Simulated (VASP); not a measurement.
# AlP (F-43m) in VASP: single point with r2SCAN

Aim: the single point of AlP with r2SCAN.

Program: VASP 6.6.1. These are calculated values, not measurements. Logs are shortened: lines on timing, memory, paths and dates and some standing lists are left out, and cuts for length are marked.

**1. The cell of the first run**

It takes space group F-43m (No. 216, cubic). The conventional cell has a = 5.558 Å, b = 5.558 Å, c = 5.558 Å, α = 90.00°, β = 90.00°, γ = 90.00°. Within 3.2 Å of P (site symmetry -43m) lie 4 Al at 2.41 Å. Within 3.2 Å of Al (site symmetry -43m) lie 4 P at 2.41 Å.

**2. Single point, r2SCAN (21.46 Å³/atom)**

POSCAR

```
AlP
1.0
    0.0000000000      2.7789547475      2.7789547475
    2.7789547475      0.0000000000      2.7789547475
    2.7789547475      2.7789547475      0.0000000000
P Al
1 1
Direct
    0.7500000000      0.7500000000      0.7500000000
    0.0000000000      0.0000000000      0.0000000000
```

INCAR.step1

```
PREC = Accurate ; ENCUT = 550
ISMEAR = -1 ; SIGMA = 0.05
LREAL = False ; LASPH = True
NELM = 120 ; NBANDS = 11
GGA = PE ; ALGO = Normal
EDIFF = 1E-5 ; LWAVE = True
LCHARG = False ; GGA_COMPAT = False
```

INCAR.step2

```
PREC = Accurate ; ENCUT = 550
EDIFF = 1E-6 ; ISMEAR = -1
SIGMA = 0.05 ; LREAL = False
LASPH = True ; NELM = 120
ALGO = Normal ; ISIF = 2
LWAVE = False ; LCHARG = True
METAGGA = R2SCAN ; LMIXTAU = True
LELF = True ; LVHAR = True
NBANDS = 11 ; ISTART = 1
GGA_COMPAT = False
```

KPOINTS

```
regular mesh
0
Gamma
  8 8 8
```

Potentials or basis: VASP PAW PBE potentials, release 64 (P, Al).

On the command line:

```bash
cat potpaw_PBE.64/P/POTCAR potpaw_PBE.64/Al/POTCAR > POTCAR
cp INCAR.step1 INCAR
mpirun -np 1 vasp_std > vasp.out
cp INCAR.step2 INCAR
mpirun -np 1 vasp_std > vasp.out
```

OUTCAR:

```text
PREC = Accurate
   ENCUT = 550
   EDIFF = 1E-6
   ISMEAR = -1
   LREAL = False
   LASPH = True
   NELM = 120
   ISIF = 2
   METAGGA = R2SCAN
   ISTART = 1

 ion  position               nearest neighbor table
   1  0.750  0.750  0.750-   2 2.41   2 2.41   2 2.41   2 2.41
   2  0.000  0.000  0.000-   1 2.41   1 2.41   1 2.41   1 2.41

  LATTYP: Found a face centered cubic cell.
 ALAT       =     5.5579094950

  Lattice vectors:

 A1 = (   0.0000000000,   2.7789547475,   2.7789547475)
 A2 = (   2.7789547475,   0.0000000000,   2.7789547475)
 A3 = (   2.7789547475,   2.7789547475,   0.0000000000)

Analysis of symmetry for initial positions (statically):
=====================================================================
 Subroutine PRICEL returns:
 Original cell was already a primitive cell.

 Routine SETGRP: Setting up the symmetry group for a
 face centered cubic supercell.

 Subroutine GETGRP returns: Found 24 space group operations
 (whereof 24 operations were pure point group operations)
 out of a pool of 48 trial point group operations.

The static configuration has the point symmetry T_d .

Analysis of symmetry for dynamics (positions and initial velocities):
=====================================================================
 Subroutine PRICEL returns:
 Original cell was already a primitive cell.

 Routine SETGRP: Setting up the symmetry group for a
 face centered cubic supercell.

 Subroutine GETGRP returns: Found 24 space group operations
 (whereof 24 operations were pure point group operations)
 out of a pool of 48 trial point group operations.

The dynamic configuration has the point symmetry T_d .

 Subroutine INISYM returns: Found 24 space group operations
 (whereof 24 operations are pure point group operations),
 and found     1 'primitive' translations

----------------------------------------------------------------------------------------

                                     Primitive cell

  volume of cell :      42.9215

  direct lattice vectors                    reciprocal lattice vectors
     0.000000000  2.778954747  2.778954747    -0.179923765  0.179923765  0.179923765
     2.778954747  0.000000000  2.778954747     0.179923765 -0.179923765  0.179923765
     2.778954747  2.778954747  0.000000000     0.179923765  0.179923765 -0.179923765

  length of vectors
     3.930035493  3.930035493  3.930035493     0.311637102  0.311637102  0.311637102

  position of ions in fractional coordinates (direct lattice)
     0.750000000  0.750000000  0.750000000
     0.000000000  0.000000000  0.000000000

  ion indices of the primitive-cell ions
   primitive index   ion index
                 1           1
                 2           2

----------------------------------------------------------------------------------------

 KPOINTS: regular mesh

Automatic generation of k-mesh.
 Grid dimensions read from file:
 generate k-points for:    8    8    8

 Generating k-lattice:

  Cartesian coordinates                     Fractional coordinates (reciprocal lattice)
    -0.022490471  0.022490471  0.022490471     0.125000000  0.000000000  0.000000000
     0.022490471 -0.022490471  0.022490471     0.000000000  0.125000000  0.000000000
     0.022490471  0.022490471 -0.022490471     0.000000000  0.000000000  0.125000000

  Length of vectors
     0.038954638  0.038954638  0.038954638

  Shift w.r.t. Gamma in fractional coordinates (k-lattice)
     0.000000000  0.000000000  0.000000000

 Subroutine IBZKPT returns following result:
 ===========================================

 Found     29 irreducible k-points:

 Following reciprocal coordinates:
            Coordinates               Weight
  0.000000  0.000000  0.000000      1.000000
  0.125000  0.000000  0.000000      8.000000
  0.250000  0.000000  0.000000      8.000000
  0.375000  0.000000  0.000000      8.000000
  0.500000  0.000000  0.000000      4.000000
  0.125000  0.125000  0.000000      6.000000
[... 16 lines left out ...]
  0.500000  0.250000  0.125000     48.000000
 -0.375000  0.250000  0.125000     24.000000
 [... further k-points ...]
   k-points           NKPTS =     29   k-points in BZ     NKDIM =     29   number of bands    NBANDS=     11
   number of dos      NEDOS =    301   number of ions     NIONS =      2
   total plane-waves  NPLWV =  27000
   dimension x,y,z NGX =    30 NGY =   30 NGZ =   30
   dimension x,y,z NGXF=    60 NGYF=   60 NGZF=   60
   ions per type =               1   1
   NGX,Y,Z   is equivalent  to a cutoff of  12.69, 12.69, 12.69 a.u.
   NGXF,Y,Z  is equivalent  to a cutoff of  25.38, 25.38, 25.38 a.u.
 SYSTEM =  unknown system
   PREC   = accura    normal or accurate (medium, high low for compatibility)
   ISTART =      1    job   : 0-new  1-cont  2-samecut
   ICHARG =      0    charge: 1-file 2-atom 10-const
   ISPIN  =      1    spin polarized calculation?
   LNONCOLLINEAR =      F non collinear calculations
   LSORBIT =      F    spin-orbit coupling
   LASPH  =      T    aspherical Exc in radial PAW
   ENCUT  =  550.0 eV  40.42 Ry    6.36 a.u.   7.52  7.52  7.52*2*pi/ulx,y,z
   NELM   =    120;   NELMIN=  2; NELMDL=  0     # of ELM steps
   EDIFF  = 0.1E-05   stopping-criterion for ELM
   LREAL  =      F    real-space projection
   EDIFFG = 0.1E-04   stopping-criterion for IOM
   NSW    =      0    number of steps for IOM
   IBRION =     -1    ionic relax: 0-MD 1-quasi-New 2-CG
   NFREE  =      0    steps in history (QN), initial steepest desc. (CG)
   ISIF   =      2    stress and relaxation
   ISYM   =      2    0-nonsym 1-usesym 2-fastsym
   POTIM  = 0.5000    time-step for ionic-motion
   TEBEG  =    0.0;   TEEND  =   0.0 temperature during run
   PSTRESS=    0.0 pullay stress
   NELECT =       8.0000    total number of electrons
   NUPDOWN=      -1.0000    fix difference up-down
   EMIN   =  10.00;   EMAX   =-10.00  energy-range for DOS
   EFERMI =   0.00;   METHOD = LEGACY
   ISMEAR =    -1;   SIGMA  =   0.05  broadening in eV -4-tet -1-fermi 0-gaus
   EFERMI_NEDOS =   21; number of points for ismear=-14 and -15
   IALGO  =     38    algorithm
   IMIX   =      4    mixing-type and parameters
     AMIX     =   0.40;   BMIX     =  1.00
     AMIX_MAG =   1.60;   BMIX_MAG =  1.00
  volume/ion in A,a.u.               =      21.46       144.82
  Fermi-wavevector in a.u.,A,eV,Ry     =   0.935147  1.767172 11.898301  0.874500
  Thomas-Fermi vector in A             =   2.062025
   LORBIT       =      0    0 simple, 1 ext, 2 COOP (PROOUT), +10 PAW based schemes
   METAGGA = R2SCAN    functional components
   LHFCALC =     F    Hartree Fock is set to
   AEXX    =    0.0000 exact exchange contribution
   IVDW    =     0    specifies the selected vdW correction
   LEPSILON=     F    determine dielectric tensor
   LRPA    =     F    only Hartree local field effects (RPA)
 non-spin polarized calculation
  energy-cutoff  :      550.00
  volume of cell :       42.92
 maximum number of plane-waves:      1283
   NGX = 15   NGY = 15   NGZ = 15

 number of electron       8.0000000 magnetization

 Free energy of the ion-electron system (eV)
  ---------------------------------------------------
  ext. energy  EPLUGINS =         0.00000000
  ---------------------------------------------------
  free energy    TOTEN  =       -17.18526564 eV

  energy without entropy =      -17.18526564  energy(sigma->0) =      -17.18526564

 E-fermi :   4.9675     XC(G=0):  -9.4216

 val. band max:        3.9309855558   @ k =   0.0000   0.0000   0.0000
 cond. band min:       5.9337910992   @ k =   0.5000   0.5000   0.0000
 fundamental gap:      2.0028055434
 Fermi energy:         4.9675034390

 k-point     1 :       0.0000    0.0000    0.0000
  band No.  band energies     occupation
      1      -7.7537      2.00000
      2       3.9310      2.00000
      3       3.9310      2.00000
      4       3.9310      2.00000
      5       7.4473      0.00000
      6       8.8249      0.00000
      7       8.8249      0.00000
      8       8.8249      0.00000
      9      13.1795      0.00000
     10      13.1795      0.00000
     11      14.7227      0.00000

 k-point     2 :       0.1250    0.0000    0.0000
  band No.  band energies     occupation
      1      -7.5845      2.00000
      2       2.7353      2.00000
      3       3.7862      2.00000
      4       3.7862      2.00000
      5       7.8956      0.00000
      6       9.1077      0.00000
      7       9.1077      0.00000
      8       9.3149      0.00000
      9      12.7159      0.00000
     10      12.7159      0.00000
     11      15.3753      0.00000

 k-point     3 :       0.2500    0.0000    0.0000
  band No.  band energies     occupation
      1      -7.1110      2.00000
      2       0.8020      2.00000
      3       3.4943      2.00000
      4       3.4943      2.00000
      5       7.5514      0.00000
      6       9.4304      0.00000
      7       9.4304      0.00000
      8      11.1658      0.00000
      9      12.7034      0.00000
     10      12.7034      0.00000
     11      14.8551      0.00000

 k-point     4 :       0.3750    0.0000    0.0000
  band No.  band energies     occupation
      1      -6.4849      2.00000
      2      -0.8167      2.00000
      3       3.2574      2.00000
      4       3.2574      2.00000
      5       7.1784      0.00000
      6       9.2678      0.00000
      7       9.2678      0.00000
      8      12.5363      0.00000
      9      14.1006      0.00000
     10      14.1006      0.00000
     11      15.0283      0.00000
[... 239 lines left out ...]
 k-point    22 :       0.3750    0.2500    0.1250
  band No.  band energies     occupation
      1      -6.7118      2.00000
      2       0.4577      2.00000
      3       2.0968      2.00000
      4       3.0382      2.00000
      5       8.1365      0.00000
      6       9.0772      0.00000
      7       9.7672      0.00000
      8      11.0937      0.00000
      9      12.6760      0.00000
     10      15.1581      0.00000
     11      17.3380      0.00000

 k-point    23 :       0.5000    0.2500    0.1250
  band No.  band energies     occupation
      1      -6.1421      2.00000
      2      -0.6294      2.00000
      3       1.5396      2.00000
      4       2.6682      2.00000
      5       8.2356      0.00000
      6       9.0875      0.00000
      7      10.3333      0.00000
      8      11.4134      0.00000
      9      13.8298      0.00000
     10      15.7522      0.00000
     11      17.2448      0.00000

 k-point    24 :      -0.3750    0.2500    0.1250
  band No.  band energies     occupation
      1      -5.8378      2.00000
      2      -1.1648      2.00000
      3       1.4034      2.00000
      4       2.4866      2.00000
      5       8.2278      0.00000
      6       8.8348      0.00000
      7      11.1795      0.00000
      8      12.0165      0.00000
      9      13.3581      0.00000
     10      15.9079      0.00000
     11      17.1058      0.00000

 [... further k-points ...]

------------------------ aborting loop because EDIFF is reached ----------------------------------------

  FORCE on cell =-STRESS in cart. coord.  units (eV):
  Direction    XX          YY          ZZ          XY          YZ          ZX
  --------------------------------------------------------------------------------------
  -------------------------------------------------------------------------------------
  Total       -1.0307723     -1.0307723     -1.0307723      0.0000000      0.0000000     -0.0000000
  in kB      -38.4767964    -38.4767964    -38.4767964      0.0000000      0.0000000     -0.0000000
  external PRESSURE =     -38.4767964 kB  Pullay stress =       0.0000000 kB

 VOLUME and BASIS-vectors are now :
 -----------------------------------------------------------------------------
  energy-cutoff  :      550.00
  volume of cell :       42.92
      direct lattice vectors                 reciprocal lattice vectors
     0.000000000  2.778954747  2.778954747    -0.179923765  0.179923765  0.179923765
     2.778954747  0.000000000  2.778954747     0.179923765 -0.179923765  0.179923765
     2.778954747  2.778954747  0.000000000     0.179923765  0.179923765 -0.179923765

 POSITION                                       TOTAL-FORCE (eV/Angst)
 -----------------------------------------------------------------------------------
      4.16843      4.16843      4.16843        -0.000000     -0.000000     -0.000000
      0.00000      0.00000      0.00000         0.000000      0.000000      0.000000
 -----------------------------------------------------------------------------------
    total drift:                               -0.000000     -0.000000     -0.000000

  FREE ENERGIE OF THE ION-ELECTRON SYSTEM (eV)
  ---------------------------------------------------
  free  energy   TOTEN  =       -17.1852656446 eV

  energy  without entropy=      -17.1852656446  energy(sigma->0) =      -17.18526564
```

Run time: 85 s. Hardware: 1 thread of Intel Xeon 8259CL, shared host; peak memory 0.17 GiB.

What came out:

```
Free energy            : -17.1853 eV
Pressure               : -3.8 GPa
Band gap on the k mesh : 2.00 eV (least direct gap 3.52 eV)
```

Caveat: the cell stands under tension; the PAW data sets were made with another functional, which shifts forces and pressure a little.
